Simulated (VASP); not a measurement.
Set up this calculation in VASP 6.6.1, as the native input.

```yaml
Task: single point
Functional: PBE
Dispersion: D3(BJ)
Potentials_or_basis: VASP PAW PBE potentials, release 64 (Se, Mo_sv)
Cutoff: 400 eV
k_mesh: 9 × 9 × 1
Occupations: gaussian, width 0.02 eV
Spin: no spin polarisation
Dipole_correction: yes
Further_INCAR_settings: ALGO = Normal; EDIFF = 1e-06; NBANDS = 20; NELMDL = -8
```

The structure of MoSe2 lies in POSCAR:

```
MoSe2
1.0
    3.1950000000      0.0000000000      0.0000000000
   -1.5975000000      2.7669511651      0.0000000000
    0.0000000000      0.0000000000     32.6832869434
Se Mo
2 1
Direct
    0.3333333333      0.6666666667      0.4505137511
    0.3333333333      0.6666666667      0.5494634071
    0.0000000000      0.0000000000      0.4999876807
```

One way to write it, as run:

INCAR

```
  PREC = Accurate
  ENCUT = 400
  EDIFF = 1E-6
  ISMEAR = 0
  SIGMA = 0.02
  LREAL = F
  LASPH = T
  NELM = 120
  ALGO = Normal
  ISIF = 2
  LWAVE = F
  LCHARG = F
  LDIPOL = T
  IDIPOL = 3
  DIPOL = 0.5 0.5 0.500
  GGA = PE
  IVDW = 12
  NBANDS = 20
  GGA_COMPAT = F
  NELMDL = -8
```

KPOINTS

```
Automatic mesh
0
Gamma
  9 9 1
```

Potentials or basis: VASP PAW PBE potentials, release 64 (Se, Mo_sv).

Launch:

```console
$ cat potpaw_PBE.64/Se/POTCAR potpaw_PBE.64/Mo_sv/POTCAR > POTCAR
$ mpirun -np 1 vasp_std > vasp.out
```

Results of the run:

| Quantity | Value |
| --- | --- |
| Largest force | 1.756 eV/Å |
| Band gap on the k mesh | 1.73 eV |
| Dispersion energy per atom | -0.372 eV |

Run time: 2.9 min on 1 thread of Intel Xeon 8259CL, with other jobs on the host, peak memory 0.35 GiB.
